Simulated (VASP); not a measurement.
**Cu: single point with r2SCAN**

The system is Cu.

```
Cu
1.0
     0.00000    1.78942    1.78942
     1.78942    0.00000    1.78942
     1.78942    1.78942    0.00000
Cu
1
Direct
  0.00000 0.00000 0.00000
```

| Item | Value |
| --- | --- |
| Program | VASP 6.6.1 |
| Task | single point |
| Functional | r2SCAN |
| Potentials or basis | VASP PAW PBE potentials, release 64 (Cu) |
| Cutoff | 660 eV |
| k mesh | 20 × 20 × 20 |
| Occupations | gaussian, width 0.1 eV |
| Spin | no spin polarisation |
| Dipole correction | no |
| Further INCAR settings | ALGO = Normal; EDIFF = 1e-06; NBANDS = 12 |

| Quantity | Value |
| --- | --- |
| Pressure | 0.2 GPa |
| Band gap on the k mesh | zero (an odd number of electrons rules out a gap without spin polarisation) |

Levels at points of the mesh, in eV from the Fermi level:
| k point | band 4 | band 5 | band 6 | band 7 | band 8 | band 9 |
| --- | --- | --- | --- | --- | --- | --- |
| (0.00, 0.00, 0.00) | -3.20 | -2.34 | -2.34 | 23.66 | 26.94 | 26.94 |
| (0.50, 0.00, 0.00) | -1.73 | -1.73 | -1.11 | 4.16 | 22.16 | 23.66 |
| (0.50, 0.50, 0.00) | -1.57 | -1.57 | 1.60 | 7.68 | 14.04 | 14.04 |

Run time: 54 s on 1 thread of Intel Xeon 8481C (shared host), peak memory 0.18 GiB.

Caveat: the PAW data sets were made with another functional, which shifts forces and pressure a little.
